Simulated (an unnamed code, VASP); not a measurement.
One calculation of CsPbCl3, two programs

The input POSCAR:

```
CsPbCl3
1.0
    5.4905801394      0.0000000000      0.0000000000
    0.0000000000      5.4905801394      0.0000000000
    0.0000000000      0.0000000000      5.4905801394
Pb Cs Cl
1 1 3
Direct
    0.5000000000      0.5000000000      0.5000000000
    0.0000000000      0.0000000000      0.0000000000
    0.5000000000      0.0000000000      0.5000000000
    0.0000000000      0.5000000000      0.5000000000
    0.5000000000      0.5000000000      0.0000000000
```

The input INCAR.step1:

```
ALGO = Normal
EDIFF = 1E-4
ENCUT = 520
GGA = PE
GGA_COMPAT = F
ISMEAR = -1
LASPH = T
LCHARG = F
LNONCOLLINEAR = T
LREAL = F
LSORBIT = T
LWAVE = T
MAGMOM = 0 0 0 0 0 0 0 0 0 0 0 0 0 0 0
NBANDS = 59
NELM = 150
PREC = Accurate
SIGMA = 0.05
```

File INCAR.step2:

```
ALGO = Normal
EDIFF = 1E-7
ENCUT = 520
GGA_COMPAT = F
ISIF = 2
ISMEAR = -1
ISTART = 1
LASPH = T
LCHARG = F
LMIXTAU = T
LNONCOLLINEAR = T
LORBIT = 11
LORBMOM = T
LREAL = F
LSORBIT = T
LWAVE = F
MAGMOM = 0 0 0 0 0 0 0 0 0 0 0 0 0 0 0
METAGGA = R2SCAN
NBANDS = 59
NELM = 150
PREC = Accurate
SIGMA = 0.05
```

The input KPOINTS:

```
k-points
0
Gamma
  5 5 5
```

input.yaml

```yaml
crystal:
  lattice:
    - [5.4905801394, 0.0, 0.0]
    - [0.0, 5.4905801394, 0.0]
    - [0.0, 0.0, 5.4905801394]
  atoms:
    - { symbol: Pb, position: [0.5, 0.5, 0.5] }
    - { symbol: Cs, position: [0.0, 0.0, 0.0] }
    - { symbol: Cl, position: [0.5, 0.0, 0.5] }
    - { symbol: Cl, position: [0.0, 0.5, 0.5] }
    - { symbol: Cl, position: [0.5, 0.5, 0.0] }
hamiltonian:
  xc: r2scan
  pseudopotentials: { kind: paw_fr }
magnetization:
  noncollinear: true
  spin_orbit: true
kpoints:
  mp_grid: { grid: [5, 5, 5] }
scf:
  occupations: { method: fermi_dirac, width: 0.05 }
output:
  forces: true
  stress: true
  eigenvalues: true
```

Alike in both runs: task single point; functional r2SCAN; k mesh 5 × 5 × 5; occupations fermi-dirac, width 0.05 eV; non-collinear spin, spin-orbit coupling.

|  | VASP | unnamed code |
| --- | --- | --- |
| version | VASP 6.6.1 | unnamed code |
| potentials or method | VASP PAW PBE potentials, release 64 (Pb_d, Cs_sv, Cl) | unnamed-code PAW |
| plane-wave cutoff (eV) | 520 | 500 |
| valence electrons in the cell | 44 | 44 |

|  | VASP | unnamed code | unnamed code less VASP |
| --- | --- | --- | --- |
| pressure (GPa) | 2.9 | 2.8 | -0.03 |

VASP's potentials were made for PBE, not for r2SCAN. With one functional, cell and mesh, what is left measures potentials, basis and numerics.

Noted on the unnamed code's run: odd divisions of the mesh miss points on the zone boundary, where band edges often lie, so the gap on the mesh can be too wide.

Time and hardware:

|  | VASP | unnamed code |
| --- | --- | --- |
| wall time | not given | 24 s |
| run on | 1 core | 2 threads |
| processor | Intel Xeon 8259CL | Arm Neoverse V2 |
| launch command | `mpirun -np 1 vasp_ncl > vasp.out` | `dft run input.yaml --threads 2 --pin off --max-ram 5120MiB --backend cpu --events-out ev --progress --plain --runs-dir out` |

Each run was timed once on a shared host, so it is rough. A run may also have computed things that aren't shown. The unnamed code was a development build.
